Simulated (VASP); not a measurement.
Set up this calculation in VASP 6.6.1, as the native input.

- Task: single point
- Functional: PBE
- Potentials or basis: VASP PAW PBE potentials, release 64 (Sn_d, Ge_d, Te)
- Cutoff: 500 eV
- k mesh: 3 × 3 × 3
- Occupations: gaussian, width 0.2 eV
- Spin: no spin polarisation
- Dipole correction: no
- Further INCAR settings: ALGO = Normal; EDIFF = 1e-06; NBANDS = 50

The structure of SnGe3Te4 lies in POSCAR:

```
SnGe3Te4
1.0
    6.8294032131      0.0000000000      0.0000000000
    0.0000000000      6.8294032131      0.0000000000
    0.0000000000      0.0000000000      6.8294032131
Sn Ge Te
1 3 4
Direct
    0.0000000000      0.0000000000      0.0000000000
    0.0000000000      0.5000000000      0.5000000000
    0.5000000000      0.0000000000      0.5000000000
    0.5000000000      0.5000000000      0.0000000000
    0.2615440035      0.2615440035      0.2615440035
    0.7384559965      0.7384559965      0.2615440035
    0.7384559965      0.2615440035      0.7384559965
    0.2615440035      0.7384559965      0.7384559965
```

The cell was generated, and may not be a known phase.

The input as run:

INCAR

```
ALGO = Normal
EDIFF = 1E-6
ENCUT = 500
GGA = PE
GGA_COMPAT = F
ISIF = 2
ISMEAR = 0
LASPH = T
LCHARG = F
LREAL = F
LWAVE = F
NBANDS = 50
NELM = 120
PREC = Accurate
SIGMA = 0.2
```

KPOINTS

```
k-points
0
Gamma
  3 3 3
```

Potentials or basis: VASP PAW PBE potentials, release 64 (Sn_d, Ge_d, Te).

The run is started by

```bash
$ cat potpaw_PBE.64/Sn_d/POTCAR potpaw_PBE.64/Ge_d/POTCAR potpaw_PBE.64/Te/POTCAR > POTCAR
$ mpirun -np 1 vasp_std > vasp.out
```

Results of the run:

The pressure is 0.5 GPa and the largest force is 0.046 eV/Å. The band gap on the k mesh is 0.10 eV (least direct gap 0.21 eV).

Caveat: spin-orbit coupling is left out, which moves the levels of the heavy elements; an odd mesh through Γ misses points on the zone boundary, where band edges can lie.

Run time: 120 s on 1 thread of Intel Xeon 8481C, on a shared host, peak memory 0.36 GiB.
